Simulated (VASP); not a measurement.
# LuAl3N4 (Pmmm) in VASP: single point with PBE

Aim: the single point of LuAl3N4 with PBE.

Program: VASP 6.6.1. These are calculated values, not measurements. Logs are shortened: lines on timing, memory, paths and dates and some standing lists are left out, and cuts for length are marked.

### 1 The cell of the first run

Symmetry: Pmmm, No. 47, orthorhombic system. Conventional cell: a = 3.003 Å, b = 4.392 Å, c = 6.038 Å, α = 90.00°, β = 90.00°, γ = 90.00°. Within 3.1 Å of Lu (site symmetry mmm) lie 6 N at 2.20 to 2.25 Å and 2 Lu at 3.00 Å and 10 Al at 3.02 to 3.10 Å. Al (site symmetry mm2) has 6 N at 2.08 to 2.20 Å within 2.7 Å. Al (site symmetry mmm) has 6 N at 2.01 to 2.20 Å within 2.7 Å. Within 2.7 Å of N (site symmetry mmm) lie 6 Al at 2.08 to 2.20 Å. Within 2.7 Å of N (site symmetry mm2) lie 4 Al at 2.01 to 2.20 Å and 2 Lu at 2.25 Å and 1 N at 2.68 Å. N (site symmetry mmm) has 4 Al at 2.18 Å and 2 Lu at 2.20 Å and 12 N at 3.00 to 3.15 Å within 3.2 Å.

The cell was generated, and may not be a known phase.

### 2 Single point, PBE

Contents of INCAR:

```
PREC = Accurate
ENCUT = 600
EDIFF = 1E-6
ISMEAR = 0
SIGMA = 0.15
LREAL = False
LASPH = True
NELM = 120
ALGO = Normal
ISIF = 2
LWAVE = False
LCHARG = False
GGA = PE
NBANDS = 37
GGA_COMPAT = False
```

Contents of KPOINTS:

```
Automatic mesh
0
Gamma
  4 3 2
```

Contents of POSCAR:

```
LuAl3N4
1.0
    3.0028056417      0.0000000000      0.0000000000
    0.0000000000      4.3921479977      0.0000000000
    0.0000000000      0.0000000000      6.0376841861
Lu Al N
1 3 4
Direct
    0.0000000000      0.0000000000      0.0000000000
    0.5000000000      0.5000000000      0.2626631091
    0.0000000000      0.0000000000      0.5000000000
    0.5000000000      0.5000000000      0.7373368909
    0.0000000000      0.5000000000      0.5000000000
    0.5000000000      0.0000000000      0.7220227745
    0.0000000000      0.5000000000      0.0000000000
    0.5000000000      0.0000000000      0.2779772255
```

Potentials or basis: VASP PAW PBE potentials, release 64 (Lu, Al, N).

Started as:

```bash
cat potpaw_PBE.64/Lu/POTCAR potpaw_PBE.64/Al/POTCAR potpaw_PBE.64/N/POTCAR > POTCAR
mpirun -np 1 vasp_std > vasp.out
```

OUTCAR:

```text
PREC = Accurate
   ENCUT = 600
   EDIFF = 1E-6
   ISMEAR = 0
   LREAL = False
   LASPH = True
   NELM = 120
   ISIF = 2
   GGA = PE

 ion  position               nearest neighbor table
   1  0.000  0.000  0.000-   7 2.20   7 2.20   8 2.25   6 2.25   6 2.25   8 2.25   3 3.02   3 3.02
                             4 3.10   2 3.10   2 3.10   4 3.10   4 3.10   2 3.10   2 3.10   4 3.10
   2  0.500  0.500  0.263-   5 2.08   5 2.08   7 2.18   7 2.18   8 2.20   8 2.20   4 2.87   3 3.02
                             3 3.02   3 3.02   3 3.02   1 3.10   1 3.10   1 3.10   1 3.10   4 3.17
   3  0.000  0.000  0.500-   6 2.01   8 2.01   6 2.01   8 2.01   5 2.20   5 2.20   1 3.02   1 3.02
                             4 3.02   2 3.02   2 3.02   4 3.02   4 3.02   2 3.02   2 3.02   4 3.02
   4  0.500  0.500  0.737-   5 2.08   5 2.08   7 2.18   7 2.18   6 2.20   6 2.20   2 2.87   3 3.02
                             3 3.02   3 3.02   3 3.02   1 3.10   1 3.10   1 3.10   1 3.10   2 3.17
   5  0.000  0.500  0.500-   2 2.08   4 2.08   2 2.08   4 2.08   3 2.20   3 2.20
   6  0.500  0.000  0.722-   3 2.01   3 2.01   4 2.20   4 2.20   1 2.25   1 2.25
   7  0.000  0.500  0.000-   2 2.18   4 2.18   2 2.18   4 2.18   1 2.20   1 2.20
   8  0.500  0.000  0.278-   3 2.01   3 2.01   2 2.20   2 2.20   1 2.25   1 2.25

  LATTYP: Found a simple orthorhombic cell.
 ALAT       =     3.0028056417
 B/A-ratio  =     1.4626814126
 C/A-ratio  =     2.0106809786

  Lattice vectors:

 A1 = (   3.0028056417,   0.0000000000,   0.0000000000)
 A2 = (   0.0000000000,   4.3921479977,   0.0000000000)
 A3 = (   0.0000000000,   0.0000000000,   6.0376841861)

Analysis of symmetry for initial positions (statically):
=====================================================================
 Subroutine PRICEL returns:
 Original cell was already a primitive cell.

 Routine SETGRP: Setting up the symmetry group for a
 simple orthorhombic supercell.

 Subroutine GETGRP returns: Found  8 space group operations
 (whereof  8 operations were pure point group operations)
 out of a pool of  8 trial point group operations.

The static configuration has the point symmetry D_2h.

Analysis of symmetry for dynamics (positions and initial velocities):
=====================================================================
 Subroutine PRICEL returns:
 Original cell was already a primitive cell.

 Routine SETGRP: Setting up the symmetry group for a
 simple orthorhombic supercell.

 Subroutine GETGRP returns: Found  8 space group operations
 (whereof  8 operations were pure point group operations)
 out of a pool of  8 trial point group operations.

The dynamic configuration has the point symmetry D_2h.

 Subroutine INISYM returns: Found  8 space group operations
 (whereof  8 operations are pure point group operations),
 and found     1 'primitive' translations

----------------------------------------------------------------------------------------

                                     Primitive cell

  volume of cell :      79.6296

  direct lattice vectors                    reciprocal lattice vectors
     3.002805642  0.000000000  0.000000000     0.333021887  0.000000000  0.000000000
     0.000000000  4.392147998  0.000000000     0.000000000  0.227679031  0.000000000
     0.000000000  0.000000000  6.037684186     0.000000000  0.000000000  0.165626417

  length of vectors
     3.002805642  4.392147998  6.037684186     0.333021887  0.227679031  0.165626417

  position of ions in fractional coordinates (direct lattice)
     0.000000000  0.000000000  0.000000000
     0.500000000  0.500000000  0.262663109
     0.000000000  0.000000000  0.500000000
     0.500000000  0.500000000  0.737336891
     0.000000000  0.500000000  0.500000000
     0.500000000  0.000000000  0.722022774
     0.000000000  0.500000000  0.000000000
     0.500000000  0.000000000  0.277977226

  ion indices of the primitive-cell ions
   primitive index   ion index
                 1           1
                 2           2
                 3           3
                 4           4
                 5           5
                 6           6
                 7           7
                 8           8

----------------------------------------------------------------------------------------

 KPOINTS: Automatic mesh

Automatic generation of k-mesh.
 Grid dimensions read from file:
 generate k-points for:    4    3    2

 Generating k-lattice:

  Cartesian coordinates                     Fractional coordinates (reciprocal lattice)
     0.083255472  0.000000000  0.000000000     0.250000000  0.000000000  0.000000000
     0.000000000  0.075893010  0.000000000     0.000000000  0.333333333  0.000000000
     0.000000000  0.000000000  0.082813209     0.000000000  0.000000000  0.500000000

  Length of vectors
     0.083255472  0.075893010  0.082813209

  Shift w.r.t. Gamma in fractional coordinates (k-lattice)
     0.000000000  0.000000000  0.000000000

 Subroutine IBZKPT returns following result:
 ===========================================

 Found     12 irreducible k-points:

 Following reciprocal coordinates:
            Coordinates               Weight
  0.000000  0.000000  0.000000      1.000000
  0.250000  0.000000  0.000000      2.000000
  0.500000  0.000000  0.000000      1.000000
  0.000000  0.333333  0.000000      2.000000
  0.250000  0.333333  0.000000      4.000000
  0.500000  0.333333  0.000000      2.000000
  0.000000  0.000000  0.500000      1.000000
  0.250000  0.000000  0.500000      2.000000
  0.500000  0.000000  0.500000      1.000000
  0.000000  0.333333  0.500000      2.000000
  0.250000  0.333333  0.500000      4.000000
  0.500000  0.333333  0.500000      2.000000
   k-points           NKPTS =     12   k-points in BZ     NKDIM =     12   number of bands    NBANDS=     37
   number of dos      NEDOS =    301   number of ions     NIONS =      8
   total plane-waves  NPLWV =  41472
   dimension x,y,z NGX =    24 NGY =   36 NGZ =   48
   dimension x,y,z NGXF=    48 NGYF=   72 NGZF=   96
   ions per type =               1   3   4
   NGX,Y,Z   is equivalent  to a cutoff of  13.29, 13.63, 13.22 a.u.
   NGXF,Y,Z  is equivalent  to a cutoff of  26.57, 27.25, 26.43 a.u.
 SYSTEM =  unknown system
   PREC   = accura    normal or accurate (medium, high low for compatibility)
   ISTART =      0    job   : 0-new  1-cont  2-samecut
   ICHARG =      2    charge: 1-file 2-atom 10-const
   ISPIN  =      1    spin polarized calculation?
   LNONCOLLINEAR =      F non collinear calculations
   LSORBIT =      F    spin-orbit coupling
   LASPH  =      T    aspherical Exc in radial PAW
   ENCUT  =  600.0 eV  44.10 Ry    6.64 a.u.   6.00  8.77 12.06*2*pi/ulx,y,z
   NELM   =    120;   NELMIN=  2; NELMDL= -5     # of ELM steps
   EDIFF  = 0.1E-05   stopping-criterion for ELM
   LREAL  =      F    real-space projection
   EDIFFG = 0.1E-04   stopping-criterion for IOM
   NSW    =      0    number of steps for IOM
   IBRION =     -1    ionic relax: 0-MD 1-quasi-New 2-CG
   NFREE  =      0    steps in history (QN), initial steepest desc. (CG)
   ISIF   =      2    stress and relaxation
   ISYM   =      2    0-nonsym 1-usesym 2-fastsym
   POTIM  = 0.5000    time-step for ionic-motion
   TEBEG  =    0.0;   TEEND  =   0.0 temperature during run
   PSTRESS=    0.0 pullay stress
   NELECT =      54.0000    total number of electrons
   NUPDOWN=      -1.0000    fix difference up-down
   EMIN   =  10.00;   EMAX   =-10.00  energy-range for DOS
   EFERMI =   0.00;   METHOD = LEGACY
   ISMEAR =     0;   SIGMA  =   0.15  broadening in eV -4-tet -1-fermi 0-gaus
   EFERMI_NEDOS =   21; number of points for ismear=-14 and -15
   IALGO  =     38    algorithm
   IMIX   =      4    mixing-type and parameters
     AMIX     =   0.40;   BMIX     =  1.00
     AMIX_MAG =   1.60;   BMIX_MAG =  1.00
  volume/ion in A,a.u.               =       9.95        67.17
  Fermi-wavevector in a.u.,A,eV,Ry     =   1.438295  2.717983 28.146260  2.068692
  Thomas-Fermi vector in A             =   2.557277
   LORBIT       =      0    0 simple, 1 ext, 2 COOP (PROOUT), +10 PAW based schemes
   GGA     = PE    functional components
   LHFCALC =     F    Hartree Fock is set to
   AEXX    =    0.0000 exact exchange contribution
   IVDW    =     0    specifies the selected vdW correction
   LEPSILON=     F    determine dielectric tensor
   LRPA    =     F    only Hartree local field effects (RPA)
 non-spin polarized calculation
 Gauss-broadening in eV      SIGMA  =   0.15
  energy-cutoff  :      600.00
  volume of cell :       79.63
 maximum number of plane-waves:      2684
 NGX is ok and might be reduce to    24

 number of electron      54.0000004 magnetization

 Free energy of the ion-electron system (eV)
  ---------------------------------------------------
  ext. energy  EPLUGINS =         0.00000000
  ---------------------------------------------------
  free energy    TOTEN  =       -58.10168187 eV

  energy without entropy =      -58.10168187  energy(sigma->0) =      -58.10168187

 E-fermi :   8.5580     XC(G=0): -12.1736

 val. band max:        7.7195161702   @ k =   0.0000   0.0000   0.0000
 cond. band min:       9.3881919397   @ k =   0.0000   0.0000   0.0000
 fundamental gap:      1.6686757694
 Fermi energy:         8.5579797858

 k-point     1 :       0.0000    0.0000    0.0000
  band No.  band energies     occupation
      1     -46.5096      2.00000
      2     -17.6400      2.00000
      3     -17.4764      2.00000
      4     -16.9749      2.00000
      5      -8.8640      2.00000
      6      -6.6476      2.00000
[... 29 lines left out ...]
     36      16.4321      0.00000
     37      16.4979      0.00000

 k-point     2 :       0.2500    0.0000    0.0000
  band No.  band energies     occupation
      1     -46.4763      2.00000
      2     -17.5881      2.00000
      3     -17.5014      2.00000
      4     -17.4078      2.00000
      5      -8.0919      2.00000
      6      -6.2325      2.00000
[... 29 lines left out ...]
     36      16.7399      0.00000
     37      16.8633      0.00000
[... 358 lines left out ...]
     36      16.3066      0.00000
     37      16.4111      0.00000

 k-point    12 :       0.5000    0.3333    0.5000
  band No.  band energies     occupation
      1     -46.4424      2.00000
      2     -18.1283      2.00000
      3     -17.4265      2.00000
      4     -17.3538      2.00000
      5      -6.5689      2.00000
      6      -6.2570      2.00000
[... 29 lines left out ...]
     36      16.5903      0.00000
     37      16.6264      0.00000

------------------------ aborting loop because EDIFF is reached ----------------------------------------

  FORCE on cell =-STRESS in cart. coord.  units (eV):
  Direction    XX          YY          ZZ          XY          YZ          ZX
  --------------------------------------------------------------------------------------
  -------------------------------------------------------------------------------------
  Total       -0.1139767      0.1416711     -0.0930037     -0.0000000      0.0000000      0.0000000
  in kB       -2.2932529      2.8504760     -1.8712682     -0.0000000      0.0000000      0.0000000
  external PRESSURE =      -0.4380150 kB  Pullay stress =       0.0000000 kB

 VOLUME and BASIS-vectors are now :
 -----------------------------------------------------------------------------
  energy-cutoff  :      600.00
  volume of cell :       79.63
      direct lattice vectors                 reciprocal lattice vectors
     3.002805642  0.000000000  0.000000000     0.333021887  0.000000000  0.000000000
     0.000000000  4.392147998  0.000000000     0.000000000  0.227679031  0.000000000
     0.000000000  0.000000000  6.037684186     0.000000000  0.000000000  0.165626417

 POSITION                                       TOTAL-FORCE (eV/Angst)
 -----------------------------------------------------------------------------------
      0.00000      0.00000      0.00000        -0.000000      0.000000      0.000000
      1.50140      2.19607      1.58588        -0.000000      0.000000     -0.029987
      0.00000      0.00000      3.01884        -0.000000      0.000000      0.000000
      1.50140      2.19607      4.45181        -0.000000      0.000000      0.029987
      0.00000      2.19607      3.01884        -0.000000      0.000000      0.000000
      1.50140      0.00000      4.35935        -0.000000     -0.000000     -0.103298
      0.00000      2.19607      0.00000        -0.000000      0.000000      0.000000
      1.50140      0.00000      1.67834         0.000000     -0.000000      0.103298
 -----------------------------------------------------------------------------------
    total drift:                                0.000000      0.000000      0.000000

  FREE ENERGIE OF THE ION-ELECTRON SYSTEM (eV)
  ---------------------------------------------------
  free  energy   TOTEN  =       -58.1016818730 eV

  energy  without entropy=      -58.1016818730  energy(sigma->0) =      -58.10168187
```

It took 52 s on 1 thread of Intel Xeon (Emerald Rapids), shared host; peak memory 0.22 GiB.

Results:

* Free energy: -58.1017 eV
* Pressure: 0.0 GPa
* Largest force: 0.103 eV/Å
* Band gap on the k mesh: 1.67 eV

Forces in eV/Å, atoms in the order of the input:
```
Lu   0.000  0.000  0.000
Al   0.000  0.000 -0.030
Al   0.000  0.000  0.000
Al   0.000  0.000  0.030
N    0.000  0.000  0.000
N    0.000  0.000 -0.103
N    0.000  0.000  0.000
N    0.000  0.000  0.103
```

Caveat: the k points lie up to 0.52 Å⁻¹ apart; spin-orbit coupling is left out, which moves the levels of the heavy elements.
